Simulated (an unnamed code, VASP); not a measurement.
**SnO2: VASP beside the unnamed code**

```
Sn O
1.0
     2.93961    0.00000    0.00000
    -1.46981    2.54578    0.00000
     0.00000    0.00000   28.88642
Sn O
1 2
Direct
  0.33333 0.66667 0.31157
  0.66667 0.33333 0.35395
  0.66667 0.33333 0.26918
```

Change from the starting cell: hydrostatic strain -4.0%.

Alike in both runs: task single point; functional HSE06; k mesh 6 × 6 × 1; no spin polarisation.

```csv
,VASP,unnamed code
version,VASP 6.6.1,unnamed code
potentials or method,"VASP PAW PBE potentials, release 64 (Sn_d, O)","plane waves, PAW"
plane-wave cutoff (eV),520,420
occupations,"gaussian, width 0.01 eV",fixed
valence electrons in the cell,26,26
```

VASP gave:

| Item | Value |
| --- | --- |
| gap on the k mesh at the Fermi level (eV) | 2.57 |
| rms of the force components (eV/Å) | 0.124 |

Which values does the unnamed code return?

gap on the k mesh at the Fermi level (eV): 2.61; rms of the force components (eV/Å): 0.169.

Atom by atom the forces differ by 0.045 eV/Å (rms over components). The unnamed code's warnings: stress exchange threshold loose, stress scf threshold loose.

Run times:

|  | VASP | unnamed code |
| --- | --- | --- |
| wall time | not given | 40 s |
| run on | 1 core | 4 threads |
| processor | Intel Xeon Platinum 8488C (Sapphire Rapids) | Arm Neoverse V2 |
| launch command | `mpirun -np 1 vasp_std > vasp.out` | `dft run input.yaml --threads 4 --pin off --max-ram 5529MiB --backend cpu --events-out ev --progress --plain --runs-dir out` |

Each time is that of a single run on a host shared with other jobs, which can slow it. A run may also have computed things that aren't shown. The unnamed code was a development build.
